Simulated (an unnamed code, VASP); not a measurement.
Mg2Si: VASP beside the unnamed code

```
Mg Si
1.0
     0.00000    3.25766    3.25766
     3.25766    0.00000    3.25766
     3.25766    3.25766    0.00000
Mg Si
2 1
Direct
  0.25000 0.25000 0.25000
  0.75000 0.75000 0.75000
  0.00000 0.00000 0.00000
```

Change from the starting cell: volume scaled by 1.06, crystal datasets.

Alike in both runs: task electric field gradients; functional PBE; k mesh 9 × 9 × 9; occupations fermi-dirac, width 0.05 eV; no spin polarisation.

|  | VASP | unnamed code |
| --- | --- | --- |
| version | VASP 6.6.1 | unnamed code |
| potentials or method | VASP PAW PBE potentials, release 64 (Mg, Si), cutoff 520 eV | all-electron PAW with datasets made for the crystal, scalar-relativistic |

```csv
,VASP,unnamed code,unnamed code less VASP
pressure (GPa),-3.4,-3.3,+0.11
```

The unnamed code ran all-electron here, and VASP with PAW potentials.

Time and hardware:

- unnamed code: 2 s of wall time on 1 thread of an Intel Xeon 6975P-C (Granite Rapids), started by `dft run input.yaml --threads 1 --pin off --max-ram 4096MiB --backend cpu --events-out ev --progress --plain --runs-dir out`.

Each run was timed once on a host shared with other jobs, which can slow it. A time includes anything else that the run computed. The unnamed code was a development build. These times show the scale of the cost.
